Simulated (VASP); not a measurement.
## Ca2Zn2N3: single point with PBE

The system is Ca2Zn2N3.

```
CELL_PARAMETERS angstrom
5.96205 0.00000 0.00000
0.00000 6.09727 0.00000
-2.78933 0.00000 5.34685
ATOMIC_POSITIONS crystal
Zn 0.33500 0.12200 0.07300
Zn 0.66500 0.62200 0.42700
Zn 0.66500 0.87800 0.92700
Zn 0.33500 0.37800 0.57300
Ca 0.15200 0.84600 0.41100
Ca 0.84800 0.34600 0.08900
Ca 0.84800 0.15400 0.58900
Ca 0.15200 0.65400 0.91100
N 0.37200 0.42500 0.24700
N 0.62800 0.92500 0.25300
N 0.62800 0.57500 0.75300
N 0.37200 0.07500 0.74700
N 0.00000 0.00000 0.00000
N 0.00000 0.50000 0.50000
```

```json
{
 "Program": "VASP 6.6.1",
 "Task": "single point",
 "Functional": "PBE",
 "Potentials or basis": "VASP PAW PBE potentials, release 64 (Zn, Ca_sv, N)",
 "Cutoff": "520 eV",
 "k mesh": "5 × 4 × 5",
 "Occupations": "fermi-dirac, width 0.1 eV",
 "Spin": "no spin polarisation",
 "Dipole correction": "no",
 "Further INCAR settings": "ALGO = Normal; EDIFF = 1e-06; NBANDS = 72"
}
```

The pressure is 2.7 GPa and the largest force is 1.244 eV/Å. The band gap on the k mesh is zero (bands 59 and 60 overlap by 0.60 eV).

Forces in eV/Å, atoms in the order of the input:
```
Zn   0.223  0.646  0.184
Zn  -0.223  0.646 -0.184
Zn  -0.223 -0.646 -0.184
Zn   0.223 -0.646  0.184
Ca   0.696 -0.500 -0.286
Ca  -0.696 -0.500  0.286
Ca  -0.696  0.500  0.286
Ca   0.696  0.500 -0.286
N   -0.745 -0.833 -0.547
N    0.745 -0.833  0.547
N    0.745  0.833  0.547
N   -0.745  0.833 -0.547
N    0.000  0.000  0.000
N    0.000  0.000  0.000
```

Stress tensor (GPa, compression positive):
```
 0.75  0.00 -2.28
 0.00  1.24  0.00
-2.28  0.00  6.05
```

Levels at points of the mesh, in eV from the Fermi level:
| k point | band 56 | band 57 | band 58 | band 59 | band 60 | band 61 | band 62 | band 63 |
| --- | --- | --- | --- | --- | --- | --- | --- | --- |
| (0.00, 0.00, 0.00) | -0.76 | -0.35 | 0.16 | 0.33 | 0.34 | 1.54 | 2.69 | 3.79 |
| (0.00, 0.50, 0.00) | -0.83 | -0.30 | -0.30 | 0.02 | 0.02 | 3.05 | 3.05 | 3.66 |

Run time: 14 min on 1 thread of Intel(R) Xeon(R) Processor (Emerald Rapids), with other jobs on the host, peak memory 0.6 GiB.

Caveat: the stress differs along the axes, from 1 to 6 GPa; forces of over 1 eV/Å act on the atoms, so gaps and moduli don't describe the material at rest.
